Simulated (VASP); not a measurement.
# Sn2Ge (P3m1) in VASP: settings compared, part 2 of 2

VASP 6.6.1.

## Step 4: Single point, r2SCAN

Input file POSCAR:

```
Sn2Ge
1.0
    4.4557997908      0.0000000000      0.0000000000
   -2.2278998954      3.8588358131      0.0000000000
    0.0000000000      0.0000000000     10.8302803197
Ge Sn
2 4
Direct
    0.0000000000      0.0000000000     -0.0074855361
    0.6666666667      0.3333333333      0.6717786840
    0.3333333333      0.6666666667      0.3344090057
    0.6666666667      0.3333333333      0.9175818747
    0.3333333333      0.6666666667      0.5964564279
    0.0000000000      0.0000000000      0.2372595438
```

Input file INCAR.step1:

```
SYSTEM = Sn2Ge
PREC = Accurate
ENCUT = 520
ISMEAR = -1
SIGMA = 0.02
LREAL = .False.
LASPH = .True.
NELM = 100
NBANDS = 51
GGA = PE
ALGO = Normal
EDIFF = 1E-4
LWAVE = .True.
LCHARG = .False.
```

Input file INCAR.step2:

```
SYSTEM = Sn2Ge
PREC = Accurate
ENCUT = 520
EDIFF = 1E-7
ISMEAR = -1
SIGMA = 0.02
LREAL = .False.
LASPH = .True.
NELM = 100
ALGO = Normal
ISIF = 2
LWAVE = .False.
LCHARG = .True.
METAGGA = R2SCAN
LMIXTAU = .True.
LELF = .True.
LVHAR = .True.
NBANDS = 51
ISTART = 1
```

Input file KPOINTS:

```
regular mesh
0
Gamma
  6 6 2
  0 0 0
```

Potentials or basis: VASP PAW PBE potentials, release 64 (Ge_d, Sn_d).

Started as:

```console
$ cat potpaw_PBE.64/Ge_d/POTCAR potpaw_PBE.64/Sn_d/POTCAR > POTCAR
$ cp INCAR.step1 INCAR
$ mpirun -np 1 vasp_std > vasp.out
$ cp INCAR.step2 INCAR
$ mpirun -np 1 vasp_std > vasp.out
```

OUTCAR:

```text
SYSTEM = Sn2Ge
   PREC = Accurate
   ENCUT = 520
   EDIFF = 1E-7
   ISMEAR = -1
   LREAL = .False.
   LASPH = .True.
   NELM = 100
   ISIF = 2
   METAGGA = R2SCAN
   ISTART = 1

 ion  position               nearest neighbor table
   1  0.000  0.000  0.993-   6 2.65   4 2.70   4 2.70   4 2.70
   2  0.667  0.333  0.672-   4 2.66   5 2.70   5 2.70   5 2.70
   3  0.333  0.667  0.334-   6 2.78   6 2.78   6 2.78   5 2.84
   4  0.667  0.333  0.918-   2 2.66   1 2.70   1 2.70   1 2.70
   5  0.333  0.667  0.596-   2 2.70   2 2.70   2 2.70   3 2.84
   6  0.000  0.000  0.237-   1 2.65   3 2.78   3 2.78   3 2.78

  LATTYP: Found a hexagonal cell.
 ALAT       =     4.4557997908
 C/A-ratio  =     2.4306029957

  Lattice vectors:

 A1 = (   4.4557997908,   0.0000000000,   0.0000000000)
 A2 = (  -2.2278998954,   3.8588358131,   0.0000000000)
 A3 = (   0.0000000000,   0.0000000000,  10.8302803197)

Analysis of symmetry for initial positions (statically):
=====================================================================
 Subroutine PRICEL returns:
 Original cell was already a primitive cell.

 Routine SETGRP: Setting up the symmetry group for a
 hexagonal supercell.

 Subroutine GETGRP returns: Found  6 space group operations
 (whereof  6 operations were pure point group operations)
 out of a pool of 24 trial point group operations.

The static configuration has the point symmetry C_3v.

Analysis of symmetry for dynamics (positions and initial velocities):
=====================================================================
 Subroutine PRICEL returns:
 Original cell was already a primitive cell.

 Routine SETGRP: Setting up the symmetry group for a
 hexagonal supercell.

 Subroutine GETGRP returns: Found  6 space group operations
 (whereof  6 operations were pure point group operations)
 out of a pool of 24 trial point group operations.

The dynamic configuration has the point symmetry C_3v.

 Subroutine INISYM returns: Found  6 space group operations
 (whereof  6 operations are pure point group operations),
 and found     1 'primitive' translations

----------------------------------------------------------------------------------------

                                     Primitive cell

  volume of cell :     186.2180

  direct lattice vectors                    reciprocal lattice vectors
     4.455799791  0.000000000  0.000000000     0.224426601  0.129572758  0.000000000
    -2.227899895  3.858835813  0.000000000     0.000000000  0.259145517  0.000000000
     0.000000000  0.000000000 10.830280320     0.000000000  0.000000000  0.092333713

  length of vectors
     4.455799791  4.455799791 10.830280320     0.259145517  0.259145517  0.092333713

  position of ions in fractional coordinates (direct lattice)
     0.000000000  0.000000000  0.992514464
     0.666666667  0.333333333  0.671778684
     0.333333333  0.666666667  0.334409006
     0.666666667  0.333333333  0.917581875
     0.333333333  0.666666667  0.596456428
     0.000000000  0.000000000  0.237259544

[... 36 lines left out ...]
            Coordinates               Weight
  0.000000  0.000000  0.000000      1.000000
  0.166667 -0.000000  0.000000      6.000000
  0.333333  0.000000  0.000000      6.000000
  0.500000 -0.000000  0.000000      3.000000
  0.166667  0.166667  0.000000      6.000000
  0.333333  0.166667  0.000000     12.000000
  0.333333  0.333333  0.000000      2.000000
  0.000000  0.000000  0.500000      1.000000
  0.166667 -0.000000  0.500000      6.000000
  0.333333  0.000000  0.500000      6.000000
  0.500000 -0.000000  0.500000      3.000000
  0.166667  0.166667  0.500000      6.000000
  0.333333  0.166667  0.500000     12.000000
  0.333333  0.333333  0.500000      2.000000
   k-points           NKPTS =     14   k-points in BZ     NKDIM =     14   number of bands    NBANDS=     51
   number of dos      NEDOS =    301   number of ions     NIONS =      6
   total plane-waves  NPLWV = 108864
   dimension x,y,z NGX =    36 NGY =   36 NGZ =   84
   dimension x,y,z NGXF=    72 NGYF=   72 NGZF=  168
   ions per type =               2   4
   NGX,Y,Z   is equivalent  to a cutoff of  13.43, 13.43, 12.89 a.u.
   NGXF,Y,Z  is equivalent  to a cutoff of  26.86, 26.86, 25.79 a.u.
 SYSTEM =  Sn2Ge
   PREC   = accura    normal or accurate (medium, high low for compatibility)
   ISTART =      1    job   : 0-new  1-cont  2-samecut
   ICHARG =      0    charge: 1-file 2-atom 10-const
   ISPIN  =      1    spin polarized calculation?
   LNONCOLLINEAR =      F non collinear calculations
   LSORBIT =      F    spin-orbit coupling
   LASPH  =      T    aspherical Exc in radial PAW
   ENCUT  =  520.0 eV  38.22 Ry    6.18 a.u.   8.28  8.28 20.14*2*pi/ulx,y,z
   NELM   =    100;   NELMIN=  2; NELMDL=  0     # of ELM steps
   EDIFF  = 0.1E-06   stopping-criterion for ELM
   LREAL  =      F    real-space projection
   EDIFFG = 0.1E-05   stopping-criterion for IOM
   NSW    =      0    number of steps for IOM
   IBRION =     -1    ionic relax: 0-MD 1-quasi-New 2-CG
   NFREE  =      0    steps in history (QN), initial steepest desc. (CG)
   ISIF   =      2    stress and relaxation
   ISYM   =      2    0-nonsym 1-usesym 2-fastsym
   POTIM  = 0.5000    time-step for ionic-motion
   TEBEG  =    0.0;   TEEND  =   0.0 temperature during run
   PSTRESS=    0.0 pullay stress
   NELECT =      84.0000    total number of electrons
   NUPDOWN=      -1.0000    fix difference up-down
   EMIN   =  10.00;   EMAX   =-10.00  energy-range for DOS
   EFERMI =   0.00;   METHOD = LEGACY
   ISMEAR =    -1;   SIGMA  =   0.02  broadening in eV -4-tet -1-fermi 0-gaus
   EFERMI_NEDOS =   21; number of points for ismear=-14 and -15
   IALGO  =     38    algorithm
   IMIX   =      4    mixing-type and parameters
     AMIX     =   0.40;   BMIX     =  1.00
     AMIX_MAG =   1.60;   BMIX_MAG =  1.00
  volume/ion in A,a.u.               =      31.04       209.44
  Fermi-wavevector in a.u.,A,eV,Ry     =   1.255531  2.372609 21.447647  1.576358
  Thomas-Fermi vector in A             =   2.389283
   LORBIT       =      0    0 simple, 1 ext, 2 COOP (PROOUT), +10 PAW based schemes
   METAGGA = R2SCAN    functional components
   LHFCALC =     F    Hartree Fock is set to
   AEXX    =    0.0000 exact exchange contribution
   IVDW    =     0    specifies the selected vdW correction
   LEPSILON=     F    determine dielectric tensor
   LRPA    =     F    only Hartree local field effects (RPA)
 non-spin polarized calculation
  energy-cutoff  :      520.00
  volume of cell :      186.22
 maximum number of plane-waves:      5036
 NGX is ok and might be reduce to    36
   NGX = 17   NGY = 17   NGZ = 41

 number of electron      84.0000025 magnetization

 Free energy of the ion-electron system (eV)
  ---------------------------------------------------
  ext. energy  EPLUGINS =         0.00000000
  ---------------------------------------------------
  free energy    TOTEN  =      -126.42716522 eV

  energy without entropy =     -126.42709778  energy(sigma->0) =     -126.42713150

 E-fermi :   5.0887     XC(G=0):  -9.8022

 val. band max:        4.9812153098   @ k =   0.0000   0.0000   0.5000
 cond. band min:       5.1877688394   @ k =   0.0000   0.0000   0.0000
 fundamental gap:      0.2065535296
 Fermi energy:         5.0886671572

 k-point     1 :       0.0000    0.0000    0.0000
  band No.  band energies     occupation
      1     -20.2126      2.00000
      2     -20.2085      2.00000
      3     -20.2085      2.00000
      4     -20.2032      2.00000
      5     -20.2032      2.00000
      6     -20.1987      2.00000
[... 745 lines left out ...]
     50       9.9276      0.00000
     51      10.5709      0.00000

------------------------ aborting loop because EDIFF is reached ----------------------------------------

  FORCE on cell =-STRESS in cart. coord.  units (eV):
  Direction    XX          YY          ZZ          XY          YZ          ZX
  --------------------------------------------------------------------------------------
  -------------------------------------------------------------------------------------
  Total       -0.0426206     -0.0426206     -0.0304597      0.0000000      0.0000000     -0.0000000
  in kB       -0.3666980     -0.3666980     -0.2620681      0.0000000      0.0000000     -0.0000000
  external PRESSURE =      -0.3318214 kB  Pullay stress =       0.0000000 kB

 VOLUME and BASIS-vectors are now :
 -----------------------------------------------------------------------------
  energy-cutoff  :      520.00
  volume of cell :      186.22
      direct lattice vectors                 reciprocal lattice vectors
     4.455799791  0.000000000  0.000000000     0.224426601  0.129572758  0.000000000
    -2.227899895  3.858835813  0.000000000     0.000000000  0.259145517  0.000000000
     0.000000000  0.000000000 10.830280320     0.000000000  0.000000000  0.092333713

 POSITION                                       TOTAL-FORCE (eV/Angst)
 -----------------------------------------------------------------------------------
      0.00000      0.00000     10.74921         0.000000     -0.000000     -0.001131
      2.22790      1.28628      7.27555        -0.000000      0.000000     -0.003894
     -0.00000      2.57256      3.62174         0.000000      0.000000      0.000354
      2.22790      1.28628      9.93767         0.000000     -0.000000      0.001852
     -0.00000      2.57256      6.45979         0.000000      0.000000      0.002876
      0.00000      0.00000      2.56959        -0.000000      0.000000     -0.000057
 -----------------------------------------------------------------------------------
    total drift:                                0.000012     -0.000006      0.000246

  FREE ENERGIE OF THE ION-ELECTRON SYSTEM (eV)
  ---------------------------------------------------
  free  energy   TOTEN  =      -126.4271652232 eV

  energy  without entropy=     -126.4270977841  energy(sigma->0) =     -126.42713150
```

Wall time 17 min (1 thread of Intel Xeon 8259CL, shared host); peak memory 0.42 GiB.

What came out:

```yaml
Free_energy: -126.4272 eV
Pressure: 0.0 GPa
Largest_force: 0.004 eV/Å
Band_gap_on_the_k_mesh: zero (bands 42 and 43 overlap by 0.21 eV)
```

Forces in eV/Å, atoms in the order of the input:
```
Ge   0.000  0.000 -0.001
Ge   0.000  0.000 -0.004
Sn   0.000  0.000  0.000
Sn   0.000  0.000  0.002
Sn   0.000  0.000  0.003
Sn   0.000  0.000  0.000
```

Levels at points of the mesh, in eV from the Fermi level:
```csv
k point,band 40,band 41,band 42,band 43,band 44,band 45
"(0.00, 0.00, 0.00)",-0.79,-0.23,0.10,0.16,0.16,1.01
"(0.50, 0.00, 0.00)",-2.59,-1.87,-1.50,0.79,1.13,1.33
"(0.00, 0.00, 0.50)",-0.67,-0.20,-0.11,-0.11,0.23,1.48
"(0.50, 0.00, 0.50)",-2.28,-1.20,-1.17,0.15,0.95,1.46
```

Caveat: semilocal functionals underestimate gaps, so a narrow gap can read as zero; the PAW data sets were made with another functional, which shifts forces and pressure a little; spin-orbit coupling is left out, which moves the levels of the heavy elements.

## Step 5: Relaxation of cell and atoms, PBE

This run uses another cell than the first one, of 28.76 Å³/atom.

Input file INCAR:

```
SYSTEM = Sn2Ge
PREC     = Accurate       ! precision mode
ENCUT    = 600            ! plane-wave cutoff, eV
EDIFF    = 1E-6           ! SCF threshold, eV
ISMEAR   = -1             ! smearing method
SIGMA    = 0.02           ! smearing width, eV
LREAL    = .False.        ! projectors in reciprocal space
LASPH    = .True.         ! aspherical terms in the spheres
NELM     = 100            ! most SCF steps
ALGO     = Normal         ! electronic algorithm
ISIF     = 3              ! what is computed and relaxed
LWAVE    = .False.        ! write WAVECAR
LCHARG   = .False.        ! write CHGCAR
GGA      = PE             ! functional
IBRION   = 2              ! ionic algorithm
NSW      = 80             ! ionic steps
EDIFFG   = -0.005         ! ionic threshold
```

Input file KPOINTS:

```
Automatic mesh
0
Gamma
  6 6 2
  0 0 0
```

Input file POSCAR:

```
Sn2Ge
1.0
    4.3328751895      0.0000000000      0.0000000000
   -2.1664375947      3.7523799855      0.0000000000
    0.0000000000      0.0000000000     10.6133333333
Ge Sn
2 4
Direct
    0.0000000000      0.0000000000      0.0000000000
    0.6666666667      0.3333333333      0.6666666667
    0.3333333333      0.6666666667      0.3333333333
    0.6666666667      0.3333333333      0.9166666667
    0.3333333333      0.6666666667      0.5833333333
    0.0000000000      0.0000000000      0.2500000000
```

Started as:

```console
$ cat potpaw_PBE.64/Ge_d/POTCAR potpaw_PBE.64/Sn_d/POTCAR > POTCAR
$ mpirun -np 1 vasp_std > vasp.out
```

Wall time 53 min (1 thread of Intel Xeon 8259CL, shared host); peak memory 0.42 GiB.

The run converged. Its results:

```yaml
Free_energy: -24.1577 eV
Relaxed_volume: 32.35 Å³/atom
Relaxed_cell: a = 4.509 Å, b = 4.509 Å, c = 11.023 Å, α = 90.00°, β = 90.00°, γ = 120.00°
Space_group_after_relaxing_to_0.1_Å: P3m1 (No. 156)
Energy_gained_by_relaxing: 96.5 meV/atom
Ionic_steps: 27
Pressure_after_relaxing: 0.0 GPa
Band_gap_on_the_k_mesh: zero (bands 42 and 43 overlap by 0.23 eV)
```

Forces on the atoms (eV/Å):
```
Ge   0.000  0.000  0.002
Ge   0.000  0.000  0.001
Sn   0.000  0.000 -0.001
Sn   0.000  0.000 -0.002
Sn   0.000  0.000 -0.002
Sn   0.000  0.000  0.002
```

Step by step:
```csv
step,energy change (eV),largest force (eV/Å),pressure (GPa),volume (Å³)
1,0.0000,1.3292,6.89,172.56
2,-0.4568,0.3912,-1.93,205.32
3,-0.5079,0.5444,-0.35,196.21
4,-0.5078,0.5546,-0.22,195.72
5,-0.5360,0.3885,-0.09,194.80
6,-0.5628,0.3554,0.26,192.90
7,-0.5738,0.1703,-0.08,194.47
8,-0.5745,0.1625,-0.18,194.95
9,-0.5782,0.0300,-0.08,194.37
10,-0.5782,0.0352,-0.10,194.39
11,-0.5785,0.0258,0.08,193.54
12,-0.5786,0.0317,0.03,193.81
13,-0.5786,0.0273,0.06,193.73
14,-0.5786,0.0303,0.05,193.77
15,-0.5787,0.0093,0.01,193.93
16,-0.5787,0.0092,0.00,193.97
17,-0.5787,0.0093,0.02,193.96
18,-0.5787,0.0087,0.03,193.96
19,-0.5787,0.0057,-0.05,194.18
20,-0.5788,0.0089,0.00,194.04
21,-0.5788,0.0061,-0.02,194.06
22,-0.5788,0.0088,0.02,194.04
23,-0.5788,0.0062,0.02,194.05
24,-0.5787,0.0065,-0.05,194.22
25,-0.5788,0.0070,-0.01,194.09
26,-0.5787,0.0076,-0.01,194.10
27,-0.5788,0.0024,-0.01,194.09
```

Final structure:
```cif
data_structure
_symmetry_space_group_name_H-M 'P 1'
_symmetry_Int_Tables_number 1
_cell_length_a 4.5091
_cell_length_b 4.5091
_cell_length_c 11.0228
_cell_angle_alpha 90.000
_cell_angle_beta 90.000
_cell_angle_gamma 120.000
_cell_volume 194.09
loop_
_atom_site_label
_atom_site_type_symbol
_atom_site_fract_x
_atom_site_fract_y
_atom_site_fract_z
_atom_site_occupancy
Ge1 Ge 0.00000 0.00000 0.99243 1
Ge2 Ge 0.66667 0.33333 0.67191 1
Sn1 Sn 0.33333 0.66667 0.33546 1
Sn2 Sn 0.66667 0.33333 0.91716 1
Sn3 Sn 0.33333 0.66667 0.59680 1
Sn4 Sn 0.00000 0.00000 0.23624 1
```

Levels at points of the mesh, in eV from the Fermi level:
| k point | band 38 | band 39 | band 40 | band 41 | band 42 | band 43 | band 44 | band 45 | band 46 | band 47 |
| --- | --- | --- | --- | --- | --- | --- | --- | --- | --- | --- |
| (0.00, 0.00, 0.00) | -0.97 | -0.64 | -0.64 | -0.28 | 0.22 | 0.32 | 0.32 | 0.76 | 2.43 | 2.43 |
| (0.50, 0.00, 0.00) | -2.32 | -2.28 | -2.22 | -1.51 | -1.17 | 0.83 | 1.11 | 1.23 | 1.64 | 3.25 |
| (0.00, 0.00, 0.50) | -1.05 | -0.42 | -0.42 | -0.25 | 0.09 | 0.09 | 0.15 | 1.24 | 2.92 | 2.92 |
| (0.50, 0.00, 0.50) | -2.71 | -2.19 | -1.88 | -0.94 | -0.88 | -0.01 | 0.99 | 1.43 | 2.39 | 2.57 |

Caveat: semilocal functionals underestimate gaps, so a narrow gap can read as zero; spin-orbit coupling is left out, which moves the levels of the heavy elements.

## Step 6: Summary

| task | level | cell | cutoff (eV) | gap on the mesh (eV) | pressure (GPa) |
| --- | --- | --- | --- | --- | --- |
| single point | PBE | a = 4.456, b = 4.456, c = 10.830 Å, angles 90.0, 90.0, 120.0°, 6 atoms, atomic positions A | 520 | none | 1.8 |
| single point | PBE | a = 4.509, b = 4.509, c = 11.023 Å, angles 90.0, 90.0, 120.0°, 6 atoms, atomic positions A | 520 | none | 0.0 |
| single point | r2SCAN | a = 4.456, b = 4.456, c = 10.830 Å, angles 90.0, 90.0, 120.0°, 6 atoms, atomic positions A | 520 | none | 0.0 |
| relaxation of cell and atoms | PBE | relaxed from a = 4.333, b = 4.333, c = 10.613 Å, angles 90.0, 90.0, 120.0°, 6 atoms, atomic positions B | 600 | none | 0.0 |

Alike in all rows: potentials or basis VASP PAW PBE potentials, release 64 (Ge_d, Sn_d); no spin polarisation; k mesh 6 × 6 × 2; smearing fermi-dirac 0.02 eV.

Caveats: semilocal functionals underestimate gaps, so a narrow gap can read as zero; spin-orbit coupling is left out, which moves the levels of the heavy elements; the PAW data sets were made with another functional, which shifts forces and pressure a little (at least some runs).

Absolute energies hang on the potentials; compare differences alone.
